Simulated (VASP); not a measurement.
# TePb (rock salt type) in VASP: settings compared, part 2 of 2

VASP 6.6.1.

## Step 5: Single point, PBE, non-collinear spin, zero start, spin-orbit coupling

File INCAR:

```
SYSTEM = TePb
PREC = Accurate ; ENCUT = 520
EDIFF = 1E-7 ; ISMEAR = -1
SIGMA = 0.02 ; LREAL = .False.
LASPH = .True. ; NELM = 150
ALGO = Normal ; ISIF = 2
LWAVE = .False. ; LCHARG = .False.
LNONCOLLINEAR = .True. ; MAGMOM = 0 0 0 0 0 0
LORBIT = 11 ; LSORBIT = .True.
GGA_COMPAT = .False. ; LORBMOM = .True.
GGA = PE ; NBANDS = 32
```

File KPOINTS:

```
Automatic mesh
0
Gamma
  6 6 6
  0 0 0
```

File POSCAR:

```
TePb
1.0
    0.0000000000      3.2850000000      3.2850000000
    3.2850000000      0.0000000000      3.2850000000
    3.2850000000      3.2850000000      0.0000000000
Pb Te
1 1
Direct
    0.0000000000      0.0000000000      0.0000000000
    0.5000000000      0.5000000000      0.5000000000
```

Potentials or basis: VASP PAW PBE potentials, release 64 (Pb_d, Te).

The run is started by

```bash
$ cat potpaw_PBE.64/Pb_d/POTCAR potpaw_PBE.64/Te/POTCAR > POTCAR
$ mpirun -np 1 vasp_ncl > vasp.out
```

OUTCAR:

```text
SYSTEM = TePb
   PREC = Accurate
   ENCUT = 520
   EDIFF = 1E-7
   ISMEAR = -1
   LREAL = .False.
   LASPH = .True.
   NELM = 150
   ISIF = 2
   LNONCOLLINEAR = .True.
   LORBIT = 11
   LSORBIT = .True.
   GGA = PE

 ion  position               nearest neighbor table
   1  0.000  0.000  0.000-   2 3.29   2 3.29   2 3.29   2 3.29   2 3.29   2 3.29
   2  0.500  0.500  0.500-   1 3.29   1 3.29   1 3.29   1 3.29   1 3.29   1 3.29

  LATTYP: Found a face centered cubic cell.
 ALAT       =     6.5700000000

  Lattice vectors:

 A1 = (   0.0000000000,   3.2850000000,   3.2850000000)
 A2 = (   3.2850000000,   0.0000000000,   3.2850000000)
 A3 = (   3.2850000000,   3.2850000000,   0.0000000000)

Analysis of symmetry for initial positions (statically):
=====================================================================
 Subroutine PRICEL returns:
 Original cell was already a primitive cell.

 Routine SETGRP: Setting up the symmetry group for a
 face centered cubic supercell.

 Subroutine GETGRP returns: Found 48 space group operations
 (whereof 48 operations were pure point group operations)
 out of a pool of 48 trial point group operations.

[... 812 lines left out ...]
     0.0000000     0.0000000     0.0000000     0.0000000     0.0000000     0.0000000     0.0000000
     0.0000000     0.0000000     0.0000000     0.0000000     0.0000000     0.0000000     0.0000000
     0.0000000     0.0000000     0.0000000     0.0000000     0.0000000     0.0000000     0.0000000
     0.0000000     0.0000000     0.0000000     0.0000000     0.0000000     0.0000000     0.0000000
     0.0000000     0.0000000     0.0000000     0.0000000     0.0000000     0.0000000     0.0000000

 Ion:    2  E_soc:     -0.2115719
 l=   1
     0.0000000    -0.0352894    -0.0352894
    -0.0352894     0.0000000    -0.0352894
    -0.0352894    -0.0352894     0.0000000
 l=   2
     0.0000000    -0.0000078     0.0000000    -0.0000078     0.0000353
    -0.0000078     0.0000000     0.0000264    -0.0000078     0.0000088
     0.0000000     0.0000264     0.0000000     0.0000264     0.0000000
    -0.0000078    -0.0000078     0.0000264     0.0000000     0.0000088
     0.0000353     0.0000088     0.0000000     0.0000088     0.0000000
 l=   3
     0.0000000     0.0000000     0.0000000     0.0000000     0.0000000     0.0000000     0.0000000
     0.0000000     0.0000000     0.0000000     0.0000000     0.0000000     0.0000000     0.0000000
     0.0000000     0.0000000     0.0000000     0.0000000     0.0000000     0.0000000     0.0000000
     0.0000000     0.0000000     0.0000000     0.0000000     0.0000000     0.0000000     0.0000000
     0.0000000     0.0000000     0.0000000     0.0000000     0.0000000     0.0000000     0.0000000
     0.0000000     0.0000000     0.0000000     0.0000000     0.0000000     0.0000000     0.0000000
     0.0000000     0.0000000     0.0000000     0.0000000     0.0000000     0.0000000     0.0000000

 total charge

# of ion       s       p       d       tot
------------------------------------------
    1        1.453   0.576   9.831  11.860
    2        1.377   1.979   0.016   3.371
--------------------------------------------------
tot          2.830   2.555   9.846  15.232

 magnetization (x)

# of ion       s       p       d       tot
------------------------------------------
    1        0.000   0.000   0.000   0.000
    2        0.000   0.000   0.000   0.000
--------------------------------------------------
tot          0.000   0.000   0.000   0.000

 magnetization (y)

# of ion       s       p       d       tot
------------------------------------------
    1        0.000   0.000   0.000   0.000
    2        0.000  -0.000  -0.000  -0.000
--------------------------------------------------
tot          0.000  -0.000  -0.000   0.000

 magnetization (z)

# of ion       s       p       d       tot
------------------------------------------
    1        0.000   0.000   0.000   0.000
    2        0.000  -0.000  -0.000  -0.000
--------------------------------------------------
tot          0.000  -0.000   0.000   0.000
```

OSZICAR:

```text
N       E                     dE             d eps       ncg     rms          rms(c)
DAV:   1     0.194449350917E+03    0.19445E+03   -0.87340E+03  1024   0.121E+03
DAV:   2     0.108137416543E+02   -0.18364E+03   -0.17607E+03  1056   0.345E+02
DAV:   3    -0.733112454562E+01   -0.18145E+02   -0.17740E+02  1360   0.126E+02
DAV:   4    -0.811859078818E+01   -0.78747E+00   -0.78637E+00  1224   0.280E+01
DAV:   5    -0.815791216241E+01   -0.39321E-01   -0.39319E-01  1552   0.611E+00    0.372E+00
DAV:   6    -0.804528948483E+01    0.11262E+00   -0.23230E-01  1392   0.365E+00    0.232E+00
DAV:   7    -0.804466140472E+01    0.62808E-03   -0.66145E-02  1376   0.123E+00    0.147E+00
DAV:   8    -0.804650326887E+01   -0.18419E-02   -0.34414E-03  1344   0.473E-01    0.654E-01
DAV:   9    -0.804738717864E+01   -0.88391E-03   -0.17194E-03  1288   0.496E-01    0.888E-02
DAV:  10    -0.804746724461E+01   -0.80066E-04   -0.17225E-04  1288   0.136E-01    0.362E-02
DAV:  11    -0.804749339113E+01   -0.26147E-04   -0.34306E-05  1216   0.488E-02    0.202E-02
DAV:  12    -0.804750179580E+01   -0.84047E-05   -0.69644E-06  1224   0.168E-02    0.631E-03
DAV:  13    -0.804750313119E+01   -0.13354E-05   -0.32038E-06  1288   0.230E-02    0.488E-03
DAV:  14    -0.804750278934E+01    0.34185E-06   -0.36398E-07  1104   0.578E-03    0.136E-03
DAV:  15    -0.804750275643E+01    0.32909E-07   -0.54850E-08   928   0.151E-03
   1 F= -.80475028E+01 E0= -.80473818E+01  d E =-.241911E-03  mag=    -0.0000    -0.0000     0.0000
```

stdout:

```text
POSCAR found type information on POSCAR PbTe
 POSCAR found :  2 types and       2 ions
 scaLAPACK will be used
 LDA part: xc-table for (Slater+PW92), standard interpolation
 POSCAR, INCAR and KPOINTS ok, starting setup
 FFT: planning ... GRIDC
 FFT: planning ... GRID_SOFT
 FFT: planning ... GRID
 WAVECAR not read
 entering main loop
```

It took 87 s on 1 thread of Intel Xeon Platinum 8488C (Sapphire Rapids), shared host; peak memory 0.4 GiB.

Results:

```yaml
Free_energy: -8.0475 eV
Pressure: 0.0 GPa
Net_moment: 0.00 μB per cell
Valence_electrons_inside_the_program's_atomic_spheres: Pb 11.86; Te 3.37
```

Moments on the atoms (μB; x, y, z):
```
Pb  0.00 0.00 0.00
Te  0.00 0.00 0.00
```

## Step 6: Single point, HSE06

This run uses another cell than the first one, of 32.61 Å³/atom.

File POSCAR:

```
TePb
1.0
    0.0000000000      3.1949542941      3.1949542941
    3.1949542941      0.0000000000      3.1949542941
    3.1949542941      3.1949542941      0.0000000000
Pb Te
1 1
Direct
    0.0000000000      0.0000000000      0.0000000000
    0.5000000000      0.5000000000      0.5000000000
```

File INCAR.step1:

```
PREC = Accurate
ENCUT = 520
EDIFF = 1E-5
ISMEAR = -1
SIGMA = 0.05
LREAL = False
LASPH = True
NELM = 100
ALGO = Normal
ISIF = 2
LWAVE = True
NBANDS = 17
GGA = PE
```

File INCAR.step2:

```
PREC = Accurate
ENCUT = 520
EDIFF = 1E-6
ISMEAR = -1
SIGMA = 0.05
LREAL = False
LASPH = True
NELM = 100
ALGO = Normal
ISIF = 2
LWAVE = False
LCHARG = True
GGA = PE
LHFCALC = True
HFSCREEN = 0.2079
PRECFOCK = Normal
LELF = True
LVHAR = True
NBANDS = 17
ISTART = 1
```

File KPOINTS:

```
regular mesh
0
Gamma
  4 4 4
```

Potentials or basis: VASP PAW PBE potentials, release 64 (Pb_d, Te).

The run is started by

```bash
$ cat potpaw_PBE.64/Pb_d/POTCAR potpaw_PBE.64/Te/POTCAR > POTCAR
$ cp INCAR.step1 INCAR
$ mpirun -np 1 vasp_std > vasp.out
$ cp INCAR.step2 INCAR
$ mpirun -np 1 vasp_std > vasp.out
```

OUTCAR:

```text
PREC = Accurate
   ENCUT = 520
   EDIFF = 1E-6
   ISMEAR = -1
   LREAL = False
   LASPH = True
   NELM = 100
   ISIF = 2
   GGA = PE
   LHFCALC = True
   HFSCREEN = 0.2079
   PRECFOCK = Normal
   ISTART = 1

 ion  position               nearest neighbor table
   1  0.000  0.000  0.000-   2 3.19   2 3.19   2 3.19   2 3.19   2 3.19   2 3.19
   2  0.500  0.500  0.500-   1 3.19   1 3.19   1 3.19   1 3.19   1 3.19   1 3.19

[... 338 lines left out ...]
     16      17.8196      0.00000
     17      17.8903      0.00000

------------------------ aborting loop because EDIFF is reached ----------------------------------------

  FORCE on cell =-STRESS in cart. coord.  units (eV):
  Direction    XX          YY          ZZ          XY          YZ          ZX
  --------------------------------------------------------------------------------------
  -------------------------------------------------------------------------------------
  Total        1.0758735      1.0758735      1.0758735      0.0000000     -0.0000000      0.0000000
  in kB       26.4269983     26.4269983     26.4269983      0.0000000     -0.0000000      0.0000000
  external PRESSURE =      26.4269983 kB  Pullay stress =       0.0000000 kB

 VOLUME and BASIS-vectors are now :
 -----------------------------------------------------------------------------
  energy-cutoff  :      520.00
  volume of cell :       65.23
      direct lattice vectors                 reciprocal lattice vectors
     0.000000000  3.194954294  3.194954294    -0.156496761  0.156496761  0.156496761
     3.194954294  0.000000000  3.194954294     0.156496761 -0.156496761  0.156496761
     3.194954294  3.194954294  0.000000000     0.156496761  0.156496761 -0.156496761

 POSITION                                       TOTAL-FORCE (eV/Angst)
 -----------------------------------------------------------------------------------
      0.00000      0.00000      0.00000         0.000000      0.000000      0.000000
      3.19495      3.19495      3.19495         0.000000     -0.000000     -0.000000
 -----------------------------------------------------------------------------------
    total drift:                                0.000002      0.000002      0.000001

  FREE ENERGIE OF THE ION-ELECTRON SYSTEM (eV)
  ---------------------------------------------------
  free  energy   TOTEN  =        -8.9385794506 eV

  energy  without entropy=       -8.9385723729  energy(sigma->0) =       -8.93857591
```

OUTCAR.step1:

```text
PREC = Accurate
   ENCUT = 520
   EDIFF = 1E-5
   ISMEAR = -1
   LREAL = False
[... 363 lines left out ...]
      0.00000      0.00000      0.00000         0.000000      0.000000      0.000000
      3.19495      3.19495      3.19495         0.000000      0.000000      0.000000
 -----------------------------------------------------------------------------------
    total drift:                               -0.000000      0.000000      0.000000

  FREE ENERGIE OF THE ION-ELECTRON SYSTEM (eV)
  ---------------------------------------------------
  free  energy   TOTEN  =        -7.4521951968 eV

  energy  without entropy=       -7.4520649057  energy(sigma->0) =       -7.45213005
```

OSZICAR.step1:

```text
N       E                     dE             d eps       ncg     rms          rms(c)
DAV:   1     0.154142427656E+03    0.15414E+03   -0.93465E+03   272   0.116E+03
DAV:   2     0.254234331383E+01   -0.15160E+03   -0.14795E+03   289   0.294E+02
DAV:   3    -0.728976092637E+01   -0.98321E+01   -0.97774E+01   360   0.821E+01
DAV:   4    -0.755114887938E+01   -0.26139E+00   -0.26129E+00   360   0.152E+01
DAV:   5    -0.756111522103E+01   -0.99663E-02   -0.99657E-02   372   0.266E+00    0.371E+00
DAV:   6    -0.745441519745E+01    0.10670E+00   -0.23697E-01   404   0.347E+00    0.231E+00
DAV:   7    -0.745085326482E+01    0.35619E-02   -0.80501E-02   380   0.141E+00    0.930E-01
DAV:   8    -0.745217015543E+01   -0.13169E-02   -0.91885E-03   338   0.951E-01    0.152E-01
DAV:   9    -0.745216319235E+01    0.69631E-05   -0.86527E-04   429   0.321E-01    0.559E-02
DAV:  10    -0.745218896066E+01   -0.25768E-04   -0.11395E-04   321   0.859E-02    0.174E-02
DAV:  11    -0.745219519685E+01   -0.62362E-05   -0.29511E-05   350   0.431E-02
   1 F= -.74521952E+01 E0= -.74521301E+01  d E =-.130291E-03
```

Wall time 11 min (1 thread of Intel Xeon Platinum 8488C (Sapphire Rapids), shared host); peak memory 0.32 GiB.

Results:

| Item | Value |
| --- | --- |
| Free energy | -8.9386 eV |
| Pressure | 2.6 GPa |
| Band gap on the k mesh | 0.99 eV |

Caveat: the k points lie up to 0.43 Å⁻¹ apart; the PAW data sets were made with another functional, which shifts forces and pressure a little; spin-orbit coupling is left out, which moves the levels of the heavy elements. A k mesh can miss the band edges.

## Step 7: Single point, HSE06

This run uses another cell than the first one, of 33.68 Å³/atom.

File POSCAR:

```
TePb
1.0
    0.0000000000      3.2293112756      3.2293112756
    3.2293112756      0.0000000000      3.2293112756
    3.2293112756      3.2293112756      0.0000000000
Pb Te
1 1
Direct
    0.0000000000      0.0000000000      0.0000000000
    0.5000000000      0.5000000000      0.5000000000
```

INCAR.step1 is that of step 6.

INCAR.step2 is that of step 6.

File KPOINTS:

```
Automatic mesh
0
Gamma
  4 4 4
```

Potentials or basis: VASP PAW PBE potentials, release 64 (Pb_d, Te).

The run is started by

```bash
$ cat potpaw_PBE.64/Pb_d/POTCAR potpaw_PBE.64/Te/POTCAR > POTCAR
$ cp INCAR.step1 INCAR
$ mpirun -np 1 vasp_std > vasp.out
$ cp INCAR.step2 INCAR
$ mpirun -np 1 vasp_std > vasp.out
```

OUTCAR:

```text
PREC = Accurate
   ENCUT = 520
   EDIFF = 1E-6
   ISMEAR = -1
   LREAL = False
   LASPH = True
   NELM = 100
   ISIF = 2
   GGA = PE
   LHFCALC = True
   HFSCREEN = 0.2079
   PRECFOCK = Normal
   ISTART = 1

 ion  position               nearest neighbor table
   1  0.000  0.000  0.000-   2 3.23   2 3.23   2 3.23   2 3.23   2 3.23   2 3.23
   2  0.500  0.500  0.500-   1 3.23   1 3.23   1 3.23   1 3.23   1 3.23   1 3.23

[... 338 lines left out ...]
     16      17.2707      0.00000
     17      17.3197      0.00000

------------------------ aborting loop because EDIFF is reached ----------------------------------------

  FORCE on cell =-STRESS in cart. coord.  units (eV):
  Direction    XX          YY          ZZ          XY          YZ          ZX
  --------------------------------------------------------------------------------------
  -------------------------------------------------------------------------------------
  Total        0.4287024      0.4287024      0.4287024      0.0000000      0.0000000      0.0000000
  in kB       10.1978066     10.1978066     10.1978066      0.0000000      0.0000000      0.0000000
  external PRESSURE =      10.1978066 kB  Pullay stress =       0.0000000 kB

 VOLUME and BASIS-vectors are now :
 -----------------------------------------------------------------------------
  energy-cutoff  :      520.00
  volume of cell :       67.35
      direct lattice vectors                 reciprocal lattice vectors
     0.000000000  3.229311276  3.229311276    -0.154831776  0.154831776  0.154831776
     3.229311276  0.000000000  3.229311276     0.154831776 -0.154831776  0.154831776
     3.229311276  3.229311276  0.000000000     0.154831776  0.154831776 -0.154831776

 POSITION                                       TOTAL-FORCE (eV/Angst)
 -----------------------------------------------------------------------------------
      0.00000      0.00000      0.00000        -0.000000      0.000000      0.000000
      3.22931      3.22931      3.22931         0.000000     -0.000000     -0.000000
 -----------------------------------------------------------------------------------
    total drift:                                0.000002      0.000002      0.000002

  FREE ENERGIE OF THE ION-ELECTRON SYSTEM (eV)
  ---------------------------------------------------
  free  energy   TOTEN  =        -8.9635773626 eV

  energy  without entropy=       -8.9635742393  energy(sigma->0) =       -8.96357580
```

It took 12 min on 1 thread of Intel Xeon Platinum 8488C (Sapphire Rapids), shared host; peak memory 0.32 GiB.

Results:

- Free energy: -8.9636 eV
- Pressure: 1.0 GPa
- Band gap on the k mesh: 1.08 eV

Levels at points of the mesh, in eV from the valence-band top:
| k point | band 7 | band 8 | band 9 | band 10 | band 11 | band 12 | band 13 | band 14 |
| --- | --- | --- | --- | --- | --- | --- | --- | --- |
| (0.00, 0.00, 0.00) | -5.92 | -1.59 | -1.59 | -1.59 | 4.76 | 4.76 | 4.76 | 6.36 |
| (0.50, 0.00, 0.00) | -9.41 | -1.12 | -1.12 | 0.00 | 1.08 | 1.64 | 1.64 | 9.14 |
| (0.50, 0.50, 0.00) | -7.86 | -5.10 | -3.20 | -3.20 | 3.69 | 6.28 | 6.28 | 7.61 |

Caveat: the k points lie up to 0.42 Å⁻¹ apart; the PAW data sets were made with another functional, which shifts forces and pressure a little; spin-orbit coupling is left out, which moves the levels of the heavy elements. A k mesh can miss the band edges.

## Step 8: The runs side by side

| level | spin | cell | k mesh | smearing | grid for exact exchange (PRECFOCK) | share of exact exchange | screening parameter | gap on the mesh (eV) | pressure (GPa) |
| --- | --- | --- | --- | --- | --- | --- | --- | --- | --- |
| PBE | off | a = 4.646 Å, angles 60.0°, 2 atoms, atomic positions A | 8 × 8 × 8 | fermi-dirac 0.1 eV | - | - | - | 0.83 | -0.1 |
| PBE | off | a = 4.646 Å, angles 60.0°, 2 atoms, atomic positions B | 8 × 8 × 8 | fermi-dirac 0.1 eV | - | - | - | 0.83 | -0.1 |
| PBE | non-collinear, zero start, SOC | a = 4.646 Å, angles 60.0°, 2 atoms, atomic positions A | 6 × 6 × 6 | fermi-dirac 0.02 eV | - | - | - | - | 0.0 |
| HSE06 | off | a = 4.518 Å, angles 60.0°, 2 atoms, atomic positions A | 4 × 4 × 4 | fermi-dirac 0.05 eV | Normal | 0.25 | 0.2079 1/Å | 0.99 | 2.6 |
| HSE06 | off | a = 4.567 Å, angles 60.0°, 2 atoms, atomic positions A | 4 × 4 × 4 | fermi-dirac 0.05 eV | Normal | 0.25 | 0.2079 1/Å | 1.08 | 1.0 |

Alike in all rows: task single point; potentials or basis VASP PAW PBE potentials, release 64 (Pb_d, Te); cutoff (eV) 520.

Caveats: some runs use coarse meshes; spin-orbit coupling is left out, which moves the levels of the heavy elements (at least some runs); the PAW data sets were made with another functional, which shifts forces and pressure a little (at least some runs).

Absolute energies hang on the potentials; compare differences alone.
